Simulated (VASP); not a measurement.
# LaB6 (Pm-3m) in VASP: relaxation of cell and atoms with PBEsol

Aim: the relaxation of cell and atoms of LaB6 with PBEsol.

All numbers are computed with VASP 6.6.1; they aren't measurements. Logs are shortened: lines on timing, memory, paths and dates and some standing lists are left out, and cuts for length are marked.

### Step 1. The cell of the first run

Symmetry: Pm-3m, No. 221, cubic system. The conventional cell has a = 4.153 Å, b = 4.153 Å, c = 4.153 Å, α = 90.00°, β = 90.00°, γ = 90.00°. Within 4.2 Å of La (site symmetry m-3m) lie 24 B at 3.05 Å and 6 La at 4.15 Å. B (site symmetry 4mm) has 5 B at 1.66 to 1.76 Å within 2.2 Å.

### Step 2. Relaxation of cell and atoms, PBEsol

File INCAR:

```
  PREC = Accurate
  ENCUT = 500
  EDIFF = 1E-7
  ISMEAR = 0
  SIGMA = 0.1
  LREAL = False
  LASPH = True
  NELM = 200
  ALGO = Normal
  ISIF = 3
  LWAVE = False
  LCHARG = False
  GGA = PS
  IBRION = 2
  NSW = 100
  EDIFFG = -0.002
  GGA_COMPAT = False
  NELMIN = 4
  LMAXMIX = 6
```

File KPOINTS:

```
regular mesh
0
Gamma
  8 8 8
```

File POSCAR:

```
LaB6
1.0
    4.1526084300      0.0000000000      0.0000000000
    0.0000000000      4.1526084300      0.0000000000
    0.0000000000      0.0000000000      4.1526084300
La B
1 6
Direct
    0.0000000000      0.0000000000      0.0000000000
    0.8001218200      0.5000000000      0.5000000000
    0.1998781800      0.5000000000      0.5000000000
    0.5000000000      0.5000000000      0.8001218200
    0.5000000000      0.5000000000      0.1998781800
    0.5000000000      0.1998781800      0.5000000000
    0.5000000000      0.8001218200      0.5000000000
```

Potentials or basis: VASP PAW PBE potentials, release 64 (La, B).

Run with:

```console
cat potpaw_PBE.64/La/POTCAR potpaw_PBE.64/B/POTCAR > POTCAR
mpirun -np 1 vasp_std > vasp.out
```

OUTCAR:

```text
PREC = Accurate
   ENCUT = 500
   EDIFF = 1E-7
   ISMEAR = 0
   LREAL = False
   LASPH = True
   NELM = 200
   ISIF = 3
   GGA = PS
   IBRION = 2
   NSW = 100
   EDIFFG = -0.002
   NELMIN = 4

 ion  position               nearest neighbor table
   1  0.000  0.000  0.000-
   2  0.800  0.500  0.500-   3 1.66   4 1.76   5 1.76   6 1.76   7 1.76
   3  0.200  0.500  0.500-   2 1.66   4 1.76   5 1.76   6 1.76   7 1.76
   4  0.500  0.500  0.800-   5 1.66   3 1.76   2 1.76   6 1.76   7 1.76
   5  0.500  0.500  0.200-   4 1.66   3 1.76   2 1.76   6 1.76   7 1.76
   6  0.500  0.200  0.500-   7 1.66   3 1.76   4 1.76   5 1.76   2 1.76
   7  0.500  0.800  0.500-   6 1.66   3 1.76   4 1.76   5 1.76   2 1.76

  LATTYP: Found a simple cubic cell.
 ALAT       =     4.1526084300

  Lattice vectors:

 A1 = (   4.1526084300,   0.0000000000,   0.0000000000)
 A2 = (   0.0000000000,   4.1526084300,   0.0000000000)
 A3 = (   0.0000000000,   0.0000000000,   4.1526084300)

Analysis of symmetry for initial positions (statically):
=====================================================================
 Subroutine PRICEL returns:
 Original cell was already a primitive cell.

 Routine SETGRP: Setting up the symmetry group for a
 simple cubic supercell.

 Subroutine GETGRP returns: Found 48 space group operations
 (whereof 48 operations were pure point group operations)
 out of a pool of 48 trial point group operations.

The static configuration has the point symmetry O_h .

Analysis of symmetry for dynamics (positions and initial velocities):
=====================================================================
 Subroutine PRICEL returns:
 Original cell was already a primitive cell.

 Routine SETGRP: Setting up the symmetry group for a
 simple cubic supercell.

 Subroutine GETGRP returns: Found 48 space group operations
 (whereof 48 operations were pure point group operations)
 out of a pool of 48 trial point group operations.

The dynamic configuration has the point symmetry O_h .

 Subroutine INISYM returns: Found 48 space group operations
 (whereof 48 operations are pure point group operations),
 and found     1 'primitive' translations

----------------------------------------------------------------------------------------

                                     Primitive cell

  volume of cell :      71.6082

  direct lattice vectors                    reciprocal lattice vectors
     4.152608430  0.000000000  0.000000000     0.240812496  0.000000000  0.000000000
     0.000000000  4.152608430  0.000000000     0.000000000  0.240812496  0.000000000
[... 109 lines left out ...]
   EFERMI =   0.00;   METHOD = LEGACY
   ISMEAR =     0;   SIGMA  =   0.10  broadening in eV -4-tet -1-fermi 0-gaus
   EFERMI_NEDOS =   21; number of points for ismear=-14 and -15
   IALGO  =     38    algorithm
   IMIX   =      4    mixing-type and parameters
     AMIX     =   0.40;   BMIX     =  1.00
     AMIX_MAG =   1.60;   BMIX_MAG =  1.00
  volume/ion in A,a.u.               =      10.23        69.03
  Fermi-wavevector in a.u.,A,eV,Ry     =   1.211211  2.288857 19.960187  1.467032
  Thomas-Fermi vector in A             =   2.346734
   LORBIT       =      0    0 simple, 1 ext, 2 COOP (PROOUT), +10 PAW based schemes
   GGA     = PS    functional components
   LHFCALC =     F    Hartree Fock is set to
   AEXX    =    0.0000 exact exchange contribution
   IVDW    =     0    specifies the selected vdW correction
   LEPSILON=     F    determine dielectric tensor
   LRPA    =     F    only Hartree local field effects (RPA)
 conjugate gradient relaxation of ions
 non-spin polarized calculation
 Gauss-broadening in eV      SIGMA  =   0.10
  energy-cutoff  :      500.00
  volume of cell :       71.61
 maximum number of plane-waves:      1856
   NGX = 15   NGY = 15   NGZ = 15

--------------------------------------- Ionic step        1  -------------------------------------------

 number of electron      29.0000001 magnetization

 Free energy of the ion-electron system (eV)
  ---------------------------------------------------
  ext. energy  EPLUGINS =         0.00000000
  ---------------------------------------------------
  free energy    TOTEN  =       -51.52676986 eV

  energy without entropy =      -51.52332055  energy(sigma->0) =      -51.52504521

------------------------ aborting loop because EDIFF is reached ----------------------------------------

  FORCE on cell =-STRESS in cart. coord.  units (eV):
  Direction    XX          YY          ZZ          XY          YZ          ZX
  --------------------------------------------------------------------------------------
  -------------------------------------------------------------------------------------
  Total       -1.2400864     -1.2400864     -1.2400864     -0.0000000      0.0000000     -0.0000000
  in kB      -27.7459482    -27.7459482    -27.7459482     -0.0000000      0.0000000     -0.0000000
  external PRESSURE =     -27.7459482 kB  Pullay stress =       0.0000000 kB
[... 151 lines left out ...]
--------------------------------------- Ionic step        5  -------------------------------------------

 number of electron      29.0000003 magnetization

 Free energy of the ion-electron system (eV)
  ---------------------------------------------------
  ext. energy  EPLUGINS =         0.00000000
  ---------------------------------------------------
  free energy    TOTEN  =       -51.53681739 eV

  energy without entropy =      -51.53343874  energy(sigma->0) =      -51.53512806

 E-fermi :   8.5567     XC(G=0): -11.4487

 val. band max:        8.4230510346   @ k =   0.3750   0.2500   0.1250
 cond. band min:       8.5644116957   @ k =   0.2500   0.2500   0.0000
 fundamental gap:      0.1413606611
 Fermi energy:         8.5567388312

 k-point     1 :       0.0000    0.0000    0.0000
  band No.  band energies     occupation
      1     -24.3109      2.00000
      2      -8.0625      2.00000
      3      -8.0625      2.00000
      4      -8.0625      2.00000
      5      -6.9722      2.00000
      6       0.6482      2.00000
[... 481 lines left out ...]
      5      -6.3374      2.00000
      6      -0.9813      2.00000
[... 10 lines left out ...]
     17      10.6642      0.00000
     18      10.6827      0.00000

 [... further k-points ...]

------------------------ aborting loop because EDIFF is reached ----------------------------------------

  FORCE on cell =-STRESS in cart. coord.  units (eV):
  Direction    XX          YY          ZZ          XY          YZ          ZX
  --------------------------------------------------------------------------------------
  -------------------------------------------------------------------------------------
  Total        0.0008058      0.0008058      0.0008058      0.0000000      0.0000000     -0.0000000
  in kB        0.0183194      0.0183194      0.0183194      0.0000000      0.0000000     -0.0000000
  external PRESSURE =       0.0183194 kB  Pullay stress =       0.0000000 kB
[... 22 lines left out ...]
  FREE ENERGIE OF THE ION-ELECTRON SYSTEM (eV)
  ---------------------------------------------------
  free  energy   TOTEN  =       -51.5368173883 eV

  energy  without entropy=      -51.5334387384  energy(sigma->0) =      -51.53512806

 reached required accuracy - stopping structural energy minimisation
```

Wall time 3.4 min (1 thread of Intel Xeon 8481C, shared host); peak memory 0.22 GiB.

What came out:

```
Free energy                           : -51.5368 eV
Relaxed volume                        : 10.07 Å³/atom
Relaxed cell                          : a = 4.131 Å, b = 4.131 Å, c = 4.131 Å, α = 90.00°, β = 90.00°, γ = 90.00°
Space group after relaxing (to 0.1 Å) : Pm-3m (No. 221)
Energy gained by relaxing             : 1.4 meV/atom
Ionic steps                           : 5
Pressure after relaxing               : 0.0 GPa
Band gap on the k mesh                : zero (an odd number of electrons rules out a gap without spin polarisation)
```

The path:
| step | energy change (eV) | largest force (eV/Å) | pressure (GPa) | volume (Å³) |
| --- | --- | --- | --- | --- |
| 1 | 0.0000 | 0.0244 | -2.77 | 71.61 |
| 2 | -0.0062 | 0.0426 | 1.83 | 69.79 |
| 3 | -0.0100 | 0.0364 | 0.02 | 70.48 |
| 4 | -0.0098 | 0.0726 | -0.04 | 70.47 |
| 5 | -0.0100 | 0.0001 | 0.00 | 70.47 |

Final structure:
```yaml
crystal:
  lattice:
    - [4.13056, 0.00000, 0.00000]
    - [0.00000, 4.13056, 0.00000]
    - [0.00000, 0.00000, 4.13056]
  atoms:
    - { symbol: La, position: [0.00000, 0.00000, 0.00000] }
    - { symbol: B, position: [0.80043, 0.50000, 0.50000] }
    - { symbol: B, position: [0.19957, 0.50000, 0.50000] }
    - { symbol: B, position: [0.50000, 0.50000, 0.80043] }
    - { symbol: B, position: [0.50000, 0.50000, 0.19957] }
    - { symbol: B, position: [0.50000, 0.19957, 0.50000] }
    - { symbol: B, position: [0.50000, 0.80043, 0.50000] }
```

Levels at points of the mesh, in eV from the Fermi level:
| k point | band 11 | band 12 | band 13 | band 14 | band 15 | band 16 | band 17 | band 18 |
| --- | --- | --- | --- | --- | --- | --- | --- | --- |
| (0.00, 0.00, 0.00) | -6.88 | -1.79 | -1.79 | -1.79 | 0.30 | 0.30 | 0.30 | 1.59 |
| (0.50, 0.00, 0.00) | -3.39 | -3.39 | -3.10 | -2.49 | -1.39 | 1.65 | 1.68 | 1.68 |
| (0.50, 0.50, 0.00) | -4.43 | -4.43 | -2.80 | -2.80 | 1.15 | 1.15 | 2.17 | 2.20 |
| (0.50, 0.50, 0.50) | -4.64 | -2.30 | -2.30 | -2.30 | 1.64 | 1.96 | 1.96 | 1.97 |

Caveat: the PAW data sets were made with another functional, which shifts forces and pressure a little; spin-orbit coupling is left out, which moves the levels of the heavy elements; an odd number of electrons without spin polarisation forces a metal; a magnetic or distorted state may lie lower.

The gap in the log of VASP goes by the Fermi energy; the results here count the filled bands.